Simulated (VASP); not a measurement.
Write the native input for VASP 6.6.1 that does the following.

* Task: relaxation of cell and atoms
* Functional: PBE
* Potentials or basis: VASP PAW PBE potentials, release 64 (Zn, S)
* Cutoff: 500 eV
* k mesh: 3 × 3 × 3
* Occupations: gaussian, width 0.2 eV
* Spin: no spin polarisation
* Dipole correction: no
* Further INCAR settings: ALGO = Normal; EDIFF = 1e-07; IBRION = 2; EDIFFG = -0.08; NSW = 36; ISIF = 3

The structure of ZnS7 lies in POSCAR:

```
ZnS7
1.0
    0.0000000000      4.4100000000      4.4100000000
    4.4100000000      0.0000000000      4.4100000000
    4.4100000000      4.4100000000      0.0000000000
Zn S
1 7
Direct
    0.0000000000      0.0000000000      0.0000000000
    0.0000000000      0.5000000000      0.5000000000
    0.5000000000      0.5000000000      0.0000000000
    0.5000000000      0.0000000000      0.5000000000
    0.5000000000      0.0000000000      0.0000000000
    0.0000000000      0.5000000000      0.0000000000
    0.5000000000      0.5000000000      0.5000000000
    0.0000000000      0.0000000000      0.5000000000
```

The input as run:

INCAR

```
  ALGO = Normal
  EDIFF = 1E-7
  EDIFFG = -0.08
  ENCUT = 500
  GGA = PE
  GGA_COMPAT = False
  IBRION = 2
  ISIF = 3
  ISMEAR = 0
  LASPH = True
  LCHARG = False
  LREAL = False
  LWAVE = False
  NELM = 120
  NELMIN = 4
  NSW = 36
  PREC = Accurate
  SIGMA = 0.2
```

KPOINTS

```
k-points
0
Gamma
  3 3 3
```

Potentials or basis: VASP PAW PBE potentials, release 64 (Zn, S).

Launch:

```console
$ cat potpaw_PBE.64/Zn/POTCAR potpaw_PBE.64/S/POTCAR > POTCAR
$ mpirun -np 1 vasp_std > vasp.out
```

Results of the run:

* Relaxed volume: 16.65 Å³/atom
* Relaxed cell: a = 5.732 Å, b = 5.732 Å, c = 5.732 Å, α = 60.00°, β = 60.00°, γ = 60.00°
* Space group after relaxing (to 0.1 Å): Fm-3m (No. 225)
* Energy gained by relaxing: 200.9 meV/atom
* Ionic steps: 3
* Pressure after relaxing: -0.3 GPa
* Band gap on the k mesh: zero (bands 27 and 28 overlap by 1.62 eV)

Caveat: the k points lie up to 0.45 Å⁻¹ apart in the final cell, too coarse for converged energies and pressures of a metal; the volume moved by over 15 % at a fixed basis, so the end points are rough.

Wall time 2.8 min on 1 thread of Intel Xeon 8481C (shared host), peak memory 0.33 GiB.
